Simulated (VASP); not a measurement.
Input of a VASP 6.6.1 run:

File POSCAR:

```
Hf2S
1.0
    3.4828722355      0.0000000000      0.0000000000
   -1.7414361177      3.0162558341      0.0000000000
    0.0000000000      0.0000000000     11.5349989525
Hf S
4 2
Direct
    0.6666666667      0.3333333333      0.8990912216
    0.3333333333      0.6666666667      0.3990912216
    0.6666666667      0.3333333333      0.6009087784
    0.3333333333      0.6666666667      0.1009087784
    0.0000000000      0.0000000000      0.7500000000
    0.0000000000      0.0000000000      0.2500000000
```

The input INCAR.step1:

```
SYSTEM = Hf2S
PREC = Accurate ; ENCUT = 520
ISMEAR = 0 ; SIGMA = 0.1
LREAL = .FALSE. ; LASPH = .TRUE.
NELM = 100 ; NBANDS = 35
GGA = PE ; ALGO = Normal
EDIFF = 1E-4 ; LWAVE = .TRUE.
LCHARG = .FALSE.
```

The input INCAR.step2:

```
SYSTEM = Hf2S
PREC = Accurate ; ENCUT = 520
EDIFF = 1E-6 ; ISMEAR = 0
SIGMA = 0.1 ; LREAL = .FALSE.
LASPH = .TRUE. ; NELM = 100
ALGO = Normal ; ISIF = 2
LWAVE = .FALSE. ; LCHARG = .FALSE.
METAGGA = R2SCAN ; LMIXTAU = .TRUE.
NBANDS = 35 ; ISTART = 1
```

KPOINTS

```
regular mesh
0
G
  12 12 4
  0 0 0
```

Potentials or basis: VASP PAW PBE potentials, release 64 (Hf_pv, S).

The run is started by

```console
$ cat potpaw_PBE.64/Hf_pv/POTCAR potpaw_PBE.64/S/POTCAR > POTCAR
$ cp INCAR.step1 INCAR
$ mpirun -np 1 vasp_std > vasp.out
$ cp INCAR.step2 INCAR
$ mpirun -np 1 vasp_std > vasp.out
```

Task: Predict the band gap on the k mesh.

Result: Zero (bands 26 and 27 overlap by 0.78 eV).

Task: What does it give for the pressure?

Result: -5.4 GPa.

Task: Estimate the largest force.

Result: 0.005 eV/Å.

Stress tensor (GPa, compression positive):
```
-7.65  0.00  0.00
 0.00 -7.65  0.00
 0.00  0.00 -0.95
```

Caveat: the cell differs from its parent crystal (biaxial strain in the a-b plane: +3.0 %, then relaxed in part); the stress differs along the axes, from -8 to -1 GPa; the PAW data sets were made with another functional, which shifts forces and pressure a little; spin-orbit coupling is left out, which moves the levels of the heavy elements.

Cost: the r2SCAN single point behind this (6 atoms in its input) needed 10 min on one MPI rank of Intel Xeon 6975P-C (Granite Rapids). The host was shared, so the time is rough.
